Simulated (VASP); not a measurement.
# Si5P3 in VASP: further runs, part 2 of 2

VASP 6.6.1. The steps go on from the part before.

## 3. Single point, PBE

This run uses another cell than the first one, of 22.55 Å³/atom.

Input file INCAR:

```
PREC = Accurate
ENCUT = 520
EDIFF = 1E-7
ISMEAR = 0
SIGMA = 0.02
LREAL = Auto
LASPH = True
NELM = 60
ALGO = Normal
ISIF = 2
LWAVE = False
LCHARG = False
GGA = PE
NBANDS = 49
```

Input file KPOINTS:

```
regular mesh
0
Gamma
  12 12 1
```

Input file POSCAR:

```
Si5P3
1.0
    3.6218671761      0.0000000000      0.0000000000
   -1.8109335880      3.1366289836      0.0000000000
    0.0000000000      0.0000000000     31.7572376820
Si P
10 6
Direct
    0.0000000000      0.0000000000      0.9631046405
    0.0000000000      0.0000000000      0.0368953595
    0.6666666667      0.3333333333      0.2270159512
    0.6666666667      0.3333333333      0.3010181030
    0.3333333333      0.6666666667      0.4039508281
    0.3333333333      0.6666666667      0.3295129419
    0.6666666667      0.3333333333      0.5960491719
    0.6666666667      0.3333333333      0.6704870581
    0.3333333333      0.6666666667      0.7729840488
    0.3333333333      0.6666666667      0.6989818970
    0.6666666667      0.3333333333      0.9324511777
    0.3333333333      0.6666666667      0.0675488223
    0.0000000000      0.0000000000      0.1961414186
    0.6666666667      0.3333333333      0.4349697553
    0.3333333333      0.6666666667      0.5650302447
    0.0000000000      0.0000000000      0.8038585814
```

Potentials or basis: VASP PAW PBE potentials, release 64 (Si, P).

The run is started by

```console
cat potpaw_PBE.64/Si/POTCAR potpaw_PBE.64/P/POTCAR > POTCAR
mpirun -np 1 vasp_std > vasp.out
```

OUTCAR:

```text
PREC = Accurate
   ENCUT = 520
   EDIFF = 1E-7
   ISMEAR = 0
   LREAL = Auto
   LASPH = True
   NELM = 60
   ISIF = 2
   GGA = PE

 ion  position               nearest neighbor table
   1  0.000  0.000  0.963-  11 2.31  11 2.31  11 2.31   2 2.34
   2  0.000  0.000  0.037-  12 2.31  12 2.31  12 2.31   1 2.34
   3  0.667  0.333  0.227-  13 2.31  13 2.31  13 2.31   4 2.35
   4  0.667  0.333  0.301-   6 2.28   6 2.28   6 2.28   3 2.35
   5  0.333  0.667  0.404-  14 2.31  14 2.31  14 2.31   6 2.36
   6  0.333  0.667  0.330-   4 2.28   4 2.28   4 2.28   5 2.36
   7  0.667  0.333  0.596-  15 2.31  15 2.31  15 2.31   8 2.36
   8  0.667  0.333  0.670-  10 2.28  10 2.28  10 2.28   7 2.36
   9  0.333  0.667  0.773-  16 2.31  16 2.31  16 2.31  10 2.35
  10  0.333  0.667  0.699-   8 2.28   8 2.28   8 2.28   9 2.35
  11  0.667  0.333  0.932-   1 2.31   1 2.31   1 2.31
  12  0.333  0.667  0.068-   2 2.31   2 2.31   2 2.31
  13  0.000  0.000  0.196-   3 2.31   3 2.31   3 2.31
  14  0.667  0.333  0.435-   5 2.31   5 2.31   5 2.31
  15  0.333  0.667  0.565-   7 2.31   7 2.31   7 2.31
  16  0.000  0.000  0.804-   9 2.31   9 2.31   9 2.31

  LATTYP: Found a hexagonal cell.
 ALAT       =     3.6218671761
[... 213 lines left out ...]
  band No.  band energies     occupation
      1      -8.7463      2.00000
      2      -8.6022      2.00000
      3      -8.5876      2.00000
      4      -8.4725      2.00000
      5      -8.4637      2.00000
      6      -8.1010      2.00000
[... 939 lines left out ...]
     46       8.3643      0.00000
     47       8.4291      0.00000
 [bands above 47 left out]

------------------------ aborting loop because EDIFF is reached ----------------------------------------

  FORCE on cell =-STRESS in cart. coord.  units (eV):
  Direction    XX          YY          ZZ          XY          YZ          ZX
  --------------------------------------------------------------------------------------
  -------------------------------------------------------------------------------------
  Total       -0.2702938     -0.2702938     -0.1521851     -0.0000000     -0.0000000      0.0000000
  in kB       -1.2003508     -1.2003508     -0.6758407     -0.0000000     -0.0000000      0.0000000
  external PRESSURE =      -1.0255141 kB  Pullay stress =       0.0000000 kB

 VOLUME and BASIS-vectors are now :
 -----------------------------------------------------------------------------
  energy-cutoff  :      520.00
  volume of cell :      360.78
      direct lattice vectors                 reciprocal lattice vectors
     3.621867176  0.000000000  0.000000000     0.276100683  0.159406803  0.000000000
    -1.810933588  3.136628984  0.000000000     0.000000000  0.318813607  0.000000000
     0.000000000  0.000000000 31.757237682     0.000000000  0.000000000  0.031488885

 POSITION                                       TOTAL-FORCE (eV/Angst)
 -----------------------------------------------------------------------------------
      0.00000      0.00000     30.58554         0.000000     -0.000000     -0.013076
      0.00000      0.00000      1.17169        -0.000000      0.000000      0.013076
      1.81093      1.04554      7.20940        -0.000000      0.000000     -0.011915
      1.81093      1.04554      9.55950        -0.000000     -0.000000      0.006634
     -0.00000      2.09109     12.82836        -0.000000      0.000000      0.014908
     -0.00000      2.09109     10.46442        -0.000000      0.000000     -0.009669
[... 8 lines left out ...]
     -0.00000      2.09109     17.94380         0.000000     -0.000000      0.020614
      0.00000      0.00000     25.52833        -0.000000      0.000000     -0.020455
 -----------------------------------------------------------------------------------
    total drift:                                0.000000     -0.000000      0.000000

  FREE ENERGIE OF THE ION-ELECTRON SYSTEM (eV)
  ---------------------------------------------------
  free  energy   TOTEN  =       -87.7852465105 eV

  energy  without entropy=      -87.7852465105  energy(sigma->0) =      -87.78524651
```

OSZICAR:

```text
N       E                     dE             d eps       ncg     rms          rms(c)
DAV:   1     0.231255316173E+03    0.23126E+03   -0.27039E+04  1862   0.118E+03
DAV:   2    -0.683707806910E+02   -0.29963E+03   -0.28546E+03  2329   0.185E+02
DAV:   3    -0.888762767064E+02   -0.20505E+02   -0.20252E+02  2331   0.464E+01
DAV:   4    -0.894797602171E+02   -0.60348E+00   -0.60054E+00  2516   0.910E+00
DAV:   5    -0.894980113988E+02   -0.18251E-01   -0.18223E-01  2444   0.153E+00    0.156E+01
DAV:   6    -0.881954738704E+02    0.13025E+01   -0.13050E+00  2281   0.378E+00    0.948E+00
DAV:   7    -0.877805773039E+02    0.41490E+00   -0.20941E+00  2334   0.474E+00    0.117E+00
DAV:   8    -0.877850516797E+02   -0.44744E-02   -0.33513E-01  2227   0.202E+00    0.973E-01
DAV:   9    -0.877852376919E+02   -0.18601E-03   -0.13766E-02  2484   0.405E-01    0.661E-01
DAV:  10    -0.877843844192E+02    0.85327E-03   -0.75055E-03  2347   0.309E-01    0.255E-01
DAV:  11    -0.877852307682E+02   -0.84635E-03   -0.43265E-03  2348   0.210E-01    0.169E-01
DAV:  12    -0.877852127914E+02    0.17977E-04   -0.19269E-04  2315   0.488E-02    0.128E-01
DAV:  13    -0.877852167900E+02   -0.39986E-05   -0.96566E-05  2420   0.368E-02    0.471E-02
DAV:  14    -0.877852419867E+02   -0.25197E-04   -0.72036E-05  2314   0.302E-02    0.182E-02
DAV:  15    -0.877852443092E+02   -0.23225E-05   -0.76515E-06  2291   0.985E-03    0.702E-03
DAV:  16    -0.877852463057E+02   -0.19965E-05   -0.24827E-06  2188   0.558E-03    0.687E-03
DAV:  17    -0.877852464595E+02   -0.15389E-06   -0.77219E-07  2124   0.339E-03    0.181E-03
DAV:  18    -0.877852465105E+02   -0.51003E-07   -0.35008E-07  2092   0.211E-03
   1 F= -.87785247E+02 E0= -.87785247E+02  d E =-.498699E-15
```

Run time: 5.2 min. Hardware: 1 thread of Intel Xeon 6975P-C (Granite Rapids), shared host; peak memory 0.52 GiB.

Results:

| Property | Result |
| --- | --- |
| Free energy | -87.7852 eV |
| Pressure | -0.1 GPa |
| Largest force | 0.021 eV/Å |
| Band gap on the k mesh | 0.62 eV (least direct gap 1.66 eV) |

Forces in eV/Å, atoms in the order of the input:
```
Si   0.000  0.000 -0.013
Si   0.000  0.000  0.013
Si   0.000  0.000 -0.012
Si   0.000  0.000  0.007
Si   0.000  0.000  0.015
Si   0.000  0.000 -0.010
Si   0.000  0.000 -0.015
Si   0.000  0.000  0.010
Si   0.000  0.000  0.012
Si   0.000  0.000 -0.007
P    0.000  0.000  0.015
P    0.000  0.000 -0.015
P    0.000  0.000  0.020
P    0.000  0.000 -0.021
P    0.000  0.000  0.021
P    0.000  0.000 -0.020
```

Caveat: an odd mesh through Γ misses points on the zone boundary, where band edges can lie; this functional lacks dispersion, which binds the layers, so the pressure and a relaxed spacing across them are unreliable.

## 4. Single point, PBE

This run uses another cell than the first one, of 22.47 Å³/atom.

Input file INCAR:

```
SYSTEM = Si5P3
PREC = Accurate
ENCUT = 520
EDIFF = 1E-7
ISMEAR = 0
SIGMA = 0.1
LREAL = Auto
LASPH = .True.
NELM = 100
ALGO = Normal
ISIF = 2
LWAVE = .False.
LCHARG = .True.
GGA = PE
LELF = .True.
LVHAR = .True.
NBANDS = 49
```

Input file KPOINTS:

```
regular mesh
0
Gamma
  6 6 1
  0 0 0
```

Input file POSCAR:

```
Si5P3
1.0
    3.6265535498      0.0000599747      0.0036027884
   -1.8132381986      3.1407657567     -0.0015202367
    0.0330973074      0.0014853626     31.5595692879
Si P
10 6
Direct
    0.0266050469      0.0134172503      0.9626280420
    1.0255269407      0.0135595754      0.0368744192
    0.6547598501      0.3284462809      0.2269240221
    0.6529946002      0.3283402715      0.3014103373
    0.3183201727      0.6620156365      0.4049567540
    0.3191358796      0.6616670490      0.3300125079
    0.6644479122      0.3288979684      0.5952197569
    0.6634987859      0.3295857211      0.6701606209
    0.3277052028      0.6624248021      0.7732312516
    0.3296283518      0.6628876436      0.6987481155
    0.6938129343      0.3467820831      0.9319040014
    0.3582642750      0.6801663480      0.0675981398
   -0.0112757600     -0.0048211197      0.1959630699
    0.6510693952      0.3286194823      0.4360723803
    0.3316771301      0.6622845465      0.5641049376
    0.9938292824     -0.0042735393      0.8041916439
```

The run is started by

```console
cat potpaw_PBE.64/Si/POTCAR potpaw_PBE.64/P/POTCAR > POTCAR
mpirun -np 1 vasp_std > vasp.out
```

It took 5.5 min on 1 thread of Intel Xeon 6975P-C (Granite Rapids), shared host; peak memory 0.53 GiB.

Results (log left out):

```
Free energy            : -87.6810 eV
Pressure               : -0.2 GPa
Largest force          : 0.024 eV/Å
Band gap on the k mesh : 0.69 eV (least direct gap 1.64 eV)
```

Forces in eV/Å, atoms in the order of the input:
```
Si   0.000  0.001 -0.010
Si  -0.001 -0.001  0.009
Si  -0.001  0.001 -0.001
Si  -0.001  0.000  0.024
Si  -0.001 -0.001  0.002
Si   0.002  0.001 -0.022
Si   0.000  0.002 -0.002
Si  -0.001 -0.002  0.020
Si   0.002  0.001  0.002
Si   0.000  0.000 -0.020
P    0.001  0.001  0.021
P    0.000 -0.001 -0.023
P    0.000  0.000  0.021
P    0.000 -0.003 -0.022
P    0.000  0.000  0.021
P    0.001  0.001 -0.021
```

Levels at points of the mesh, in eV from the valence-band top:
| k point | band 31 | band 32 | band 33 | band 34 | band 35 | band 36 | band 37 | band 38 | band 39 | band 40 |
| --- | --- | --- | --- | --- | --- | --- | --- | --- | --- | --- |
| (0.00, 0.00, 0.00) | -0.29 | 0.00 | 0.00 | 0.00 | 0.00 | 1.64 | 1.66 | 1.97 | 1.99 | 2.02 |
| (0.50, 0.00, 0.00) | -1.77 | -1.72 | -1.69 | -1.69 | -1.19 | 0.69 | 0.70 | 0.95 | 0.96 | 1.01 |
| (0.00, 0.50, 0.00) | -1.77 | -1.72 | -1.69 | -1.69 | -1.19 | 0.69 | 0.70 | 0.95 | 0.96 | 1.01 |
| (0.50, 0.50, 0.00) | -1.77 | -1.72 | -1.69 | -1.69 | -1.19 | 0.69 | 0.69 | 0.95 | 0.96 | 1.01 |

Caveat: an odd mesh through Γ misses points on the zone boundary, where band edges can lie.

## 5. Summary

| cell | k mesh | smearing | gap on the mesh (eV) | pressure (GPa) | largest force (eV/Å) |
| --- | --- | --- | --- | --- | --- |
| a = 3.593, b = 3.593, c = 28.401 Å, angles 90.0, 90.0, 120.0°, 16 atoms, atomic positions A | 12 × 12 × 1 | gaussian 0.02 eV | 0.23 | 2.3 | 0.03 |
| a = 3.622, b = 3.622, c = 31.757 Å, angles 90.0, 90.0, 120.0°, 16 atoms, atomic positions B | 12 × 12 × 1 | gaussian 0.02 eV | 0.62 | -0.1 | 0.02 |
| a = 3.627, b = 3.627, c = 31.560 Å, angles 90.1, 89.9, 120.0°, 16 atoms, atomic positions C | 6 × 6 × 1 | gaussian 0.1 eV | 0.69 | -0.2 | 0.02 |

Alike in all rows: task single point; level PBE; potentials or basis VASP PAW PBE potentials, release 64 (Si, P); no spin polarisation; cutoff (eV) 520.

Caveats: an odd mesh through Γ misses points on the zone boundary, where band edges can lie; this functional lacks dispersion, which binds the layers, so the pressure and a relaxed spacing across them are unreliable (at least some runs).

Total energies depend on the potentials used, so only differences within one code and one set of settings carry meaning.
